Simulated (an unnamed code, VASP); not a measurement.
**One calculation of InP, two programs**

```
CELL_PARAMETERS angstrom
2.97989 2.97989 0.00000
-2.97989 2.97989 0.00000
0.25285 0.25285 5.95979
ATOMIC_POSITIONS crystal
In 0.99328 0.00000 0.00041
In 0.49328 0.50000 0.50041
P 0.50672 0.00000 0.74959
P 0.00672 0.50000 0.24959
```

Change from the starting cell: shear of c along a, cell held, atoms relaxed: +6.0 %.

Alike in both runs: functional PBE; k mesh 8 × 8 × 6; occupations gaussian, width 0.02 eV; no spin polarisation.

The unnamed code relaxed the structure, and its values are those at the end. VASP's run is a single point on that final structure, the one shown.

|  | VASP | unnamed code |
| --- | --- | --- |
| version | VASP 6.6.1 | unnamed code |
| potentials or method | VASP PAW PBE potentials, release 64 (In_d, P), cutoff 520 eV | scalar-relativistic, plane waves, PAW |
| valence electrons in the cell | 36 | 36 |

|  | VASP | unnamed code | unnamed code less VASP |
| --- | --- | --- | --- |
| gap on the k mesh at the Fermi level (eV) | 0.25 | 0.26 | +0.003 |
| least direct gap on the mesh (eV) | 0.25 | 0.26 | +0.003 |
| pressure (GPa) | -0.1 | 0.0 | +0.04 |

The unnamed code's warnings: stress scf threshold loose.

How long it took:

- unnamed code: 39 s of wall time on 1 thread of an Intel Xeon 6975P-C (Granite Rapids), started by `dft run input.yaml --threads 1 --pin off --max-ram 2560MiB --backend cpu --events-out ev --progress --plain --runs-dir out`.

Each time is that of a single run on a host shared with other jobs, which can slow it. The unnamed code's time covers its whole relaxation, of 3 steps. The unnamed code was a development build. These times show the scale of the cost.
